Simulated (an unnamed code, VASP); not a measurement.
**AlCo3: VASP beside the unnamed code**

File INCAR:

```
SYSTEM = AlCo3
PREC = Accurate
ENCUT = 520
EDIFF = 1E-6
ISMEAR = 0
SIGMA = 0.1
LREAL = .False.
LASPH = .True.
NELM = 150
ALGO = Fast
ISIF = 2
LWAVE = .False.
LCHARG = .False.
ISPIN = 2
MAGMOM = 0 1.39 1.45 1.55
LORBIT = 11
LMAXMIX = 4
GGA = PS
NBANDS = 27
```

The input KPOINTS:

```
Automatic mesh
0
Gamma
  2 2 2
  0 0 0
```

The input POSCAR:

```
AlCo3
1.0
    3.5306648621      0.0354608029     -0.0128368645
    0.0354608029      3.6012750498      0.0127344655
   -0.0128368645      0.0127344655      3.6204086631
Al Co
1 3
Direct
   -0.0262908855     -0.0314992968     -0.0037122741
    0.5496456595      0.4859655544      0.0276331464
    0.5156815340      0.0161405166      0.5063097176
    0.0071225384      0.4888999803      0.5075289657
```

Input for the unnamed code:

```yaml
crystal:
  lattice:
    - [3.5306648621, 0.0354608029, -0.0128368645]
    - [0.0354608029, 3.6012750498, 0.0127344655]
    - [-0.0128368645, 0.0127344655, 3.6204086631]
  atoms:
    - { symbol: Al, position: [-0.0262908855, -0.0314992968, -0.0037122741] }
    - { symbol: Co, position: [0.5496456595, 0.4859655544, 0.0276331464], spin: 1.39 }
    - { symbol: Co, position: [0.515681534, 0.0161405166, 0.5063097176], spin: 1.45 }
    - { symbol: Co, position: [0.0071225384, 0.4888999803, 0.5075289657], spin: 1.55 }
basis:
  ecutwfc: 420
kpoints:
  mp_grid: { grid: [2, 2, 2] }
hamiltonian:
  xc: pbesol
scf:
  occupations: { method: gaussian, width: 0.1 }
output:
  forces: true
  stress: true
  eigenvalues: true
  populations: true
magnetization:
  spin_polarized: true
```

Change from the starting cell: kmesh displaced: [2, 2, 2] Gamma-centred.

Alike in both runs: task single point; functional PBEsol; k mesh 2 × 2 × 2; occupations gaussian, width 0.1 eV; collinear spin.

|  | VASP | unnamed code |
| --- | --- | --- |
| version | VASP 6.6.1 | unnamed code |
| potentials or method | VASP PAW PBE potentials, release 64 (Al, Co) | scalar-relativistic, plane waves, PAW |
| plane-wave cutoff (eV) | 520 | 420 |
| valence electrons in the cell | 30 | 54 |

```csv
,VASP,unnamed code,unnamed code less VASP
gap on the k mesh at the Fermi level (eV),none,none,-
pressure (GPa),-10.6,-3.6,+7.00
"traceless stress, the component that is largest in VASP (GPa)",-2.95,-2.68,+0.267
rms of the force components (eV/Å),0.877,0.707,-0.1698
net moment per atom (μB),0.44,1.05,+0.613
size of the moment on the site where the two differ most (μB),0.50,1.41,+0.910
```

The net moments are unlike, so the other rows may belong to different states. VASP's potentials were made for PBE, not for PBEsol. Site moments also hang on the region over which each program counts them. Atom by atom the forces differ by 0.332 eV/Å (rms over components). A gap of «none» marks a metal or a gap that the smearing closes. VASP's potentials hold 30 valence electrons a cell and the unnamed code's 54, so a difference there can come from the potentials and not from the codes.

The k mesh is coarse, so the values compare programs but aren't converged.

Run times:

- unnamed code: 3 s of wall time on 1 thread of an Intel Xeon 6975P-C (Granite Rapids), started by `dft run input.yaml --threads 1 --pin off --max-ram 2560MiB --backend cpu --events-out ev --progress --plain --runs-dir out`.

Each time is that of a single run on a host shared with other jobs, which can slow it. A time includes anything else that the run computed. The unnamed code was a development build.
